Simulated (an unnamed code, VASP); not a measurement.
**Two plane-wave programs on Bi**

```
Bi
1.0
     2.26726    1.30900    4.11667
    -2.26726    1.30900    4.11667
     0.00000   -2.61800    4.11667
Bi
2
Direct
  0.23171 0.23171 0.23171
  0.76829 0.76829 0.76829
```

Alike in both runs: task single point; functional r2SCAN; k mesh 9 × 9 × 9; occupations fermi-dirac, width 0.2 eV; no spin polarisation.

|  | VASP | unnamed code |
| --- | --- | --- |
| version | VASP 6.6.1 | unnamed code |
| potentials or method | VASP PAW PBE potentials, release 64 (Bi_d) | plane waves (500 eV) with PAW, scalar-relativistic |
| plane-wave cutoff (eV) | 520 | 500 |
| valence electrons in the cell | 30 | 30 |

|  | VASP | unnamed code | unnamed code less VASP |
| --- | --- | --- | --- |
| pressure (GPa) | 0.0 | 0.1 | +0.04 |

VASP's potentials were made for PBE, not for r2SCAN.

Spin-orbit coupling is off throughout.

How long it took:

|  | VASP | unnamed code |
| --- | --- | --- |
| wall time | not given | 9.8 s |
| run on | 1 core | 2 threads |
| processor | Intel Xeon Platinum 8488C (Sapphire Rapids) | Arm Neoverse V1 |
| launch command | `mpirun -np 1 vasp_std > vasp.out` | `dft run input.yaml --threads 2 --pin off --max-ram 5120MiB --backend cpu --events-out ev --progress --plain --runs-dir out` |

Each run was timed once on a shared host, so it is rough. A run may also have computed things that aren't shown. The unnamed code was a development build.
